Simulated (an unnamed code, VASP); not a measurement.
Two plane-wave programs on HfN

```xyz
2
Lattice="0.0000 2.2341 2.2341 2.2341 0.0000 2.2341 2.2341 2.2341 0.0000" Properties=species:S:1:pos:R:3 pbc="T T T"
Hf    0.0000    0.0000    0.0000
N     2.2341    2.2341    2.2341
```

Alike in both runs: task relaxation of cell and atoms; functional LDA; k mesh 16 × 16 × 16; occupations fermi-dirac, width 0.15 eV; no spin polarisation.

```csv
,VASP,unnamed code
version,VASP 6.6.1,unnamed code
potentials or method,"VASP PAW LDA potentials, release 64 (Hf_pv, N), cutoff 600 eV","scalar-relativistic, plane waves, PAW"
valence electrons in the cell,15,31
```

VASP gave:

| Property | Result |
| --- | --- |
| gap on the k mesh at the Fermi level, each at its own relaxed structure (eV) | none |
| relaxed volume (Å³/atom) | 11.11 |
| relaxed cell length with the largest relative difference (Å) | 3.156 |

Task: What did the unnamed code give for the same quantities?

Result: gap on the k mesh at the Fermi level, each at its own relaxed structure (eV): none; relaxed volume (Å³/atom): 11.16; relaxed cell length with the largest relative difference (Å): 3.160.

LDA's correlation is that of Perdew and Zunger in VASP and of Perdew and Wang (1992) in the unnamed code. A gap of «none» marks a metal or a gap that the smearing closes. VASP's potentials hold 15 valence electrons a cell and the unnamed code's 31, so a difference there can come from the potentials and not from the codes.

Neither program's run includes spin-orbit coupling.

Time and hardware:

|  | VASP | unnamed code |
| --- | --- | --- |
| wall time | not given | 4.3 s |
| run on | 1 core | 4 threads |
| processor | Intel Xeon Platinum 8259CL (Skylake/Cascade Lake) | AMD EPYC 7R43 (Zen 3) |
| launch command | `mpirun -np 1 vasp_std > vasp.out` | `dft run input.yaml --threads 4 --pin off --max-ram 10240MiB --backend cpu --events-out ev --progress --plain --runs-dir out` |

Each run was timed once on a shared host, so it is rough. The unnamed code's time covers its whole relaxation, of 4 steps. The unnamed code was a development build. These times show the scale of the cost.
